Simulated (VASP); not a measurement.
Fe2B:

```
Fe B
1.0
    -2.54950    2.54950    2.12000
     2.54950   -2.54950    2.12000
     2.54950    2.54950   -2.12000
Fe B
4 2
Direct
  0.16700 0.66700 0.83400
  0.33300 0.16700 0.50000
  0.83300 0.33300 0.16600
  0.66700 0.83300 0.50000
  0.75000 0.75000 0.00000
  0.25000 0.25000 0.00000
```

Base run:

```yaml
Program: VASP 6.6.1
Functional: PBEsol
Potentials_or_basis: VASP PAW PBE potentials, release 64 (Fe, B)
Cutoff: 600 eV
k_mesh: 6 × 6 × 6
Occupations: gaussian, width 0.1 eV
Spin: collinear spin
Starting_moments: "[2.11, 2.11, 2.11, 2.11, -0.13, -0.13] μB"
```

Its results: pressure -13.5 GPa; net moment 7.51 μB per cell; site moments Fe +1.94; B -0.12 μB; largest force 0.031 eV/Å.

Problem. The run is repeated on the same cell with these changes: k mesh from 6 × 6 × 6 to 8 × 8 × 8. What comes out?

Solution. Pressure -14.1 GPa; net moment 7.39 μB per cell; site moments Fe +1.91; B -0.12 μB; largest force 0.038 eV/Å.

Caveats: the cell stands under tension; the PAW data sets were made with another functional, which shifts forces and pressure a little.

Time and hardware: of two timed runs behind this (PBEsol single point; inputs of 6 atoms), the shorter took 3.5 min of wall time and the longer 6.6 min, on one MPI rank of virtual AMD Turin. Launch command: `mpirun -np 1 vasp_std > vasp.out`. The hosts were shared, so the times are rough.
